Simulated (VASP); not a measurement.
ScAlSbP3, 6 atoms in the cell. The structure is tetragonal, space group P4/mmm (No. 123). Conventional cell: a = 4.817 Å, b = 4.817 Å, c = 5.365 Å, α = 90.00°, β = 90.00°, γ = 90.00°. Sc (site symmetry 4/mmm) has 10 P at 2.68 to 3.61 Å and 4 Sb at 3.41 Å within 3.7 Å. Al (site symmetry 4/mmm) has 4 P at 2.41 Å and 2 Sb at 2.68 Å within 3.2 Å. Within 3.7 Å of Sb (site symmetry 4/mmm) lie 2 Al at 2.68 Å and 4 Sc at 3.41 Å and 8 P at 3.61 Å. Within 3.2 Å of P (site symmetry mmm) lie 2 Al at 2.41 Å and 2 P at 2.41 Å. Within 3.2 Å of P (site symmetry 4/mmm) lie 4 P at 2.41 Å and 2 Sc at 2.68 Å. The cell was generated, and may not be a known phase.

| Property | Result |
| --- | --- |
| Program | VASP 6.6.1 |
| Task | single point |
| Functional | PBE |
| Potentials or basis | VASP PAW PBE potentials, release 64 (Sc_sv, Al, Sb, P) |
| Cutoff | 520 eV |
| k mesh | 4 × 4 × 2 |
| Occupations | gaussian, width 0.1 eV |
| Spin | no spin polarisation |
| Dipole correction | no |
| Further INCAR settings | ALGO = Normal; EDIFF = 1e-07; NBANDS = 26 |

Potentials or basis: VASP PAW PBE potentials, release 64 (Sc_sv, Al, Sb, P).

Run with:

```sh
$ cat potpaw_PBE.64/Sc_sv/POTCAR potpaw_PBE.64/Al/POTCAR potpaw_PBE.64/Sb/POTCAR potpaw_PBE.64/P/POTCAR > POTCAR
$ mpirun -np 1 vasp_std > vasp.out
```

Hardware: 1 thread of Intel Xeon 6975P-C (shared host).

Q: How long does it take, and how much memory?

A: Run time: 58 s on 1 thread of Intel Xeon 6975P-C (shared host), peak memory 0.24 GiB. Counts: scf iterations 18, k points 12.
